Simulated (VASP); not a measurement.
# Hf2ZrC3 (P-3m1) in VASP: notebook, part 2 of 2

VASP 6.6.1.

### 3 Single point, PBE

INCAR

```
ALGO     = Normal         # electronic algorithm
EDIFF    = 1E-6           # SCF threshold, eV
ENCUT    = 520            # plane-wave cutoff, eV
GGA      = PE             # functional
ISIF     = 2              # what is computed and relaxed
ISMEAR   = 0              # smearing method
LASPH    = T              # aspherical terms in the spheres
LCHARG   = F              # write CHGCAR
LREAL    = F              # projectors in reciprocal space
LWAVE    = F              # write WAVECAR
NBANDS   = 56             # bands
NELM     = 100            # most SCF steps
PREC     = Accurate       # precision mode
SIGMA    = 0.2            # smearing width, eV
```

KPOINTS

```
k-points
0
Gamma
  6 6 1
```

POSCAR

```
Hf2ZrC3
1.0
    3.3063617716      0.0000000000      0.0000000000
   -1.6531808858      2.8633932883      0.0000000000
    0.0000000000      0.0000000000     16.1321765881
Zr Hf C
2 4 6
Direct
    0.6666666667      0.3333333333      0.0843319642
    0.3333333333      0.6666666667      0.9156680358
    0.0000000000      0.0000000000      0.2513062459
    0.6666666667      0.3333333333      0.5829344299
    0.3333333333      0.6666666667      0.4170655701
    0.0000000000      0.0000000000      0.7486937541
    0.6666666667      0.3333333333      0.3342542490
    0.3333333333      0.6666666667      0.1689321840
    0.0000000000      0.0000000000      0.5000000000
    0.0000000000      0.0000000000      0.0000000000
    0.6666666667      0.3333333333      0.8310678160
    0.3333333333      0.6666666667      0.6657457510
```

Potentials or basis: VASP PAW PBE potentials, release 64 (Zr_sv, Hf_pv, C).

The run is started by

```
$ cat potpaw_PBE.64/Zr_sv/POTCAR potpaw_PBE.64/Hf_pv/POTCAR potpaw_PBE.64/C/POTCAR > POTCAR
$ mpirun -np 1 vasp_std > vasp.out
```

OUTCAR:

```text
EDIFF = 1E-6
   ENCUT = 520
   GGA = PE
   ISIF = 2
   ISMEAR = 0
   LASPH = T
   LREAL = F
   NELM = 100
   PREC = Accurate

 ion  position               nearest neighbor table
   1  0.667  0.333  0.084-  10 2.34  10 2.34  10 2.34   8 2.35   8 2.35   8 2.35   3 3.30   3 3.30
                             3 3.30   2 3.32   2 3.32   2 3.32
   2  0.333  0.667  0.916-  10 2.34  10 2.34  10 2.34  11 2.35  11 2.35  11 2.35   6 3.30   6 3.30
                             6 3.30   1 3.32   1 3.32   1 3.32
   3  0.000  0.000  0.251-   8 2.33   8 2.33   8 2.33   7 2.33   7 2.33   7 2.33   5 3.29   5 3.29
[... 632 lines left out ...]
 -----------------------------------------------------------------------------
  energy-cutoff  :      520.00
  volume of cell :      152.73
      direct lattice vectors                 reciprocal lattice vectors
     3.306361772  0.000000000  0.000000000     0.302447242  0.174617997  0.000000000
    -1.653180886  2.863393288  0.000000000     0.000000000  0.349235994  0.000000000
     0.000000000  0.000000000 16.132176588     0.000000000  0.000000000  0.061987916

 POSITION                                       TOTAL-FORCE (eV/Angst)
 -----------------------------------------------------------------------------------
      1.65318      0.95446      1.36046        -0.000000      0.000000     -0.020237
     -0.00000      1.90893     14.77172         0.000000     -0.000000      0.020237
      0.00000      0.00000      4.05412        -0.000000     -0.000000      0.034632
      1.65318      0.95446      9.40400        -0.000000     -0.000000     -0.006393
     -0.00000      1.90893      6.72818         0.000000      0.000000      0.006393
      0.00000      0.00000     12.07806        -0.000000      0.000000     -0.034632
      1.65318      0.95446      5.39225         0.000000     -0.000000      0.009431
     -0.00000      1.90893      2.72524         0.000000     -0.000000      0.065527
      0.00000      0.00000      8.06609        -0.000000      0.000000      0.000000
      0.00000      0.00000      0.00000        -0.000000      0.000000      0.000000
      1.65318      0.95446     13.40693        -0.000000      0.000000     -0.065527
     -0.00000      1.90893     10.73993         0.000000      0.000000     -0.009431
 -----------------------------------------------------------------------------------
    total drift:                                0.000000     -0.000000      0.000000

  FREE ENERGIE OF THE ION-ELECTRON SYSTEM (eV)
  ---------------------------------------------------
  free  energy   TOTEN  =      -123.0831424328 eV

  energy  without entropy=     -123.0441935775  energy(sigma->0) =     -123.06366801
```

OSZICAR:

```text
N       E                     dE             d eps       ncg     rms          rms(c)
DAV:   1     0.562008760117E+03    0.56201E+03   -0.47273E+04   784   0.156E+03
DAV:   2    -0.932101880071E+02   -0.65522E+03   -0.63138E+03   952   0.410E+02
DAV:   3    -0.140267688092E+03   -0.47058E+02   -0.46527E+02  1128   0.828E+01
DAV:   4    -0.142648365105E+03   -0.23807E+01   -0.23777E+01  1160   0.161E+01
DAV:   5    -0.142742792603E+03   -0.94427E-01   -0.94420E-01  1072   0.245E+00    0.117E+02
DAV:   6    -0.123434467656E+03    0.19308E+02   -0.13144E+02   872   0.305E+01    0.782E+01
DAV:   7    -0.123672050211E+03   -0.23758E+00   -0.14085E+01   960   0.118E+01    0.236E+01
DAV:   8    -0.123091501670E+03    0.58055E+00   -0.35618E+00   968   0.606E+00    0.513E+00
DAV:   9    -0.123117283617E+03   -0.25782E-01   -0.11251E+00  1064   0.409E+00    0.388E+00
DAV:  10    -0.123086649042E+03    0.30635E-01   -0.37941E-01  1032   0.248E+00    0.162E+00
DAV:  11    -0.123083201302E+03    0.34477E-02   -0.47397E-02  1016   0.942E-01    0.424E-01
DAV:  12    -0.123083388029E+03   -0.18673E-03   -0.90765E-03   920   0.387E-01    0.544E-01
DAV:  13    -0.123083206581E+03    0.18145E-03   -0.11376E-03  1048   0.142E-01    0.226E-01
DAV:  14    -0.123083156914E+03    0.49667E-04   -0.38251E-04   976   0.675E-02    0.837E-02
DAV:  15    -0.123083145098E+03    0.11816E-04   -0.76378E-05  1120   0.338E-02    0.438E-02
DAV:  16    -0.123083142355E+03    0.27430E-05   -0.18862E-05   944   0.157E-02    0.140E-02
DAV:  17    -0.123083142433E+03   -0.77956E-07   -0.28994E-06   784   0.689E-03
   1 F= -.12308314E+03 E0= -.12306367E+03  d E =-.389489E-01
```

stdout:

```text
POSCAR found type information on POSCAR ZrHfC
 POSCAR found :  3 types and      12 ions
 scaLAPACK will be used
 LDA part: xc-table for (Slater+PW92), standard interpolation
 POSCAR, INCAR and KPOINTS ok, starting setup
 FFT: planning ... GRIDC
 FFT: planning ... GRID_SOFT
 FFT: planning ... GRID
 WAVECAR not read
 entering main loop
```

Run time: 3.7 min. Hardware: 1 thread of Intel Xeon 8259CL, shared host; peak memory 0.31 GiB.

Results:

* Free energy: -123.0831 eV
* Pressure: -0.3 GPa
* Largest force: 0.066 eV/Å
* Band gap on the k mesh: zero (bands 44 and 45 overlap by 1.07 eV)

Forces in eV/Å, atoms in the order of the input:
```
Zr   0.000  0.000 -0.020
Zr   0.000  0.000  0.020
Hf   0.000  0.000  0.035
Hf   0.000  0.000 -0.006
Hf   0.000  0.000  0.006
Hf   0.000  0.000 -0.035
C    0.000  0.000  0.009
C    0.000  0.000  0.066
C    0.000  0.000  0.000
C    0.000  0.000  0.000
C    0.000  0.000 -0.066
C    0.000  0.000 -0.009
```

Stress tensor (GPa, compression positive):
```
-0.52  0.00  0.00
 0.00 -0.52  0.00
 0.00  0.00  0.10
```

Caveat: the k points lie up to 0.39 Å⁻¹ apart, too coarse for converged energies and pressures of a metal; spin-orbit coupling is left out, which moves the levels of the heavy elements.

### 4 Single point, PBE (11.21 Å³/atom)

This run uses another cell than the first one, of 11.21 Å³/atom.

INCAR

```
SYSTEM = Hf2ZrC3
ALGO = Normal
EDIFF = 1E-6
ENCUT = 520
GGA = PE
ISIF = 2
ISMEAR = 0
LASPH = .TRUE.
LCHARG = .FALSE.
LREAL = .FALSE.
LWAVE = .FALSE.
NBANDS = 31
NELM = 80
PREC = Accurate
SIGMA = 0.1
```

KPOINTS

```
k-points
0
G
  12 12 4
  0 0 0
```

POSCAR

```
Hf2ZrC3
1.0
    3.1643268699      0.0000000000      0.0000000000
   -1.5821634349      2.7403874552      0.0000000000
    0.0000000000      0.0000000000      7.7547731121
Zr Hf C
1 2 3
Direct
    0.0000000000      0.0000000000      0.0000000000
    0.6666666667      0.3333333333      0.6655699225
    0.3333333333      0.6666666667      0.3344300775
    0.3333333333      0.6666666667      0.8306038889
    0.6666666667      0.3333333333      0.1693961111
    0.0000000000      0.0000000000      0.5000000000
```

The run is started by

```
$ cat potpaw_PBE.64/Zr_sv/POTCAR potpaw_PBE.64/Hf_pv/POTCAR potpaw_PBE.64/C/POTCAR > POTCAR
$ mpirun -np 1 vasp_std > vasp.out
```

It took 3.9 min on 1 thread of Intel Xeon 8259CL, shared host; peak memory 0.28 GiB.

It converged, with:

```
Free energy            : -60.5736 eV
Pressure               : 38.0 GPa
Largest force          : 0.014 eV/Å
Band gap on the k mesh : zero (bands 22 and 23 overlap by 1.45 eV)
```

Forces in eV/Å, atoms in the order of the input:
```
Zr   0.000  0.000  0.000
Hf   0.000  0.000 -0.014
Hf   0.000  0.000  0.014
C    0.000  0.000 -0.006
C    0.000  0.000  0.006
C    0.000  0.000  0.000
```

Levels at points of the mesh, in eV from the Fermi level:
```csv
k point,band 20,band 21,band 22,band 23,band 24,band 25
"(0.00, 0.00, 0.00)",0.99,0.99,0.99,1.24,1.25,1.25
"(0.50, 0.00, 0.00)",-2.28,-2.19,0.07,0.07,3.05,3.32
"(0.00, 0.00, 0.50)",-1.09,-1.07,-1.07,2.10,2.10,2.35
"(0.50, 0.00, 0.50)",-2.39,-1.20,-1.10,0.67,0.73,5.57
```

Caveat: the cell stands under pressure; spin-orbit coupling is left out, which moves the levels of the heavy elements.

### 5 Single point, PBE (11.59 Å³/atom)

This run uses another cell than the first one, of 11.59 Å³/atom.

INCAR

```
PREC = Accurate ; ENCUT = 520
EDIFF = 1E-6 ; ISMEAR = 0
SIGMA = 0.1 ; LREAL = F
LASPH = T ; NELM = 60
ALGO = Normal ; ISIF = 2
LWAVE = F ; LCHARG = F
GGA = PE ; NBANDS = 31
```

KPOINTS

```
regular mesh
0
Gamma
  12 12 4
```

POSCAR

```
Hf2ZrC3
1.0
    3.1999283035      0.0000000000      0.0000000000
   -1.5999641517      2.7712192011      0.0000000000
    0.0000000000      0.0000000000      7.8416959393
Zr Hf C
1 2 3
Direct
    0.0000000000      0.0000000000      0.0000000000
    0.6666666667      0.3333333333      0.6656135259
    0.3333333333      0.6666666667      0.3343864741
    0.3333333333      0.6666666667      0.8306280373
    0.6666666667      0.3333333333      0.1693719627
    0.0000000000      0.0000000000      0.5000000000
```

The run is started by

```
$ cat potpaw_PBE.64/Zr_sv/POTCAR potpaw_PBE.64/Hf_pv/POTCAR potpaw_PBE.64/C/POTCAR > POTCAR
$ mpirun -np 1 vasp_std > vasp.out
```

Run time: 3.8 min. Hardware: 1 thread of Intel Xeon 8259CL, shared host; peak memory 0.28 GiB.

The run converged. Its results:

| Quantity | Value |
| --- | --- |
| Free energy | -61.0314 eV |
| Pressure | 26.1 GPa |
| Largest force | 0.020 eV/Å |
| Band gap on the k mesh | zero (bands 22 and 23 overlap by 1.43 eV) |

Forces on the atoms (eV/Å):
```
Zr   0.000  0.000  0.000
Hf   0.000  0.000 -0.020
Hf   0.000  0.000  0.020
C    0.000  0.000 -0.018
C    0.000  0.000  0.018
C    0.000  0.000  0.000
```

Levels at points of the mesh, in eV from the Fermi level:
| k point | band 20 | band 21 | band 22 | band 23 | band 24 | band 25 |
| --- | --- | --- | --- | --- | --- | --- |
| (0.00, 0.00, 0.00) | 0.98 | 0.99 | 0.99 | 1.25 | 1.26 | 1.26 |
| (0.50, 0.00, 0.00) | -2.26 | -2.13 | 0.03 | 0.03 | 2.98 | 3.26 |
| (0.00, 0.00, 0.50) | -1.02 | -1.01 | -1.01 | 2.07 | 2.07 | 2.32 |
| (0.50, 0.00, 0.50) | -2.35 | -1.18 | -1.08 | 0.67 | 0.74 | 5.37 |

Caveat: the cell stands under pressure; spin-orbit coupling is left out, which moves the levels of the heavy elements.

### 6 Overview

| cell | k mesh | smearing | gap on the mesh (eV) | pressure (GPa) | largest force (eV/Å) |
| --- | --- | --- | --- | --- | --- |
| a = 3.305, b = 3.305, c = 8.077 Å, angles 90.0, 90.0, 120.0°, 6 atoms, atomic positions A | 6 × 6 × 2 | gaussian 0.2 eV | none | -0.4 | 0.03 |
| a = 3.306, b = 3.306, c = 16.132 Å, angles 90.0, 90.0, 120.0°, 12 atoms, atomic positions B | 6 × 6 × 1 | gaussian 0.2 eV | none | -0.3 | 0.07 |
| a = 3.164, b = 3.164, c = 7.755 Å, angles 90.0, 90.0, 120.0°, 6 atoms, atomic positions A | 12 × 12 × 4 | gaussian 0.1 eV | none | 38.0 | 0.01 |
| a = 3.200, b = 3.200, c = 7.842 Å, angles 90.0, 90.0, 120.0°, 6 atoms, atomic positions A | 12 × 12 × 4 | gaussian 0.1 eV | none | 26.1 | 0.02 |

Alike in all rows: task single point; level PBE; potentials or basis VASP PAW PBE potentials, release 64 (Zr_sv, Hf_pv, C); no spin polarisation; cutoff (eV) 520.

Caveats: some runs use coarse meshes; spin-orbit coupling is left out, which moves the levels of the heavy elements; the cell stands under pressure (at least some runs).

Total energies depend on the potentials used, so only differences within one code and one set of settings carry meaning.
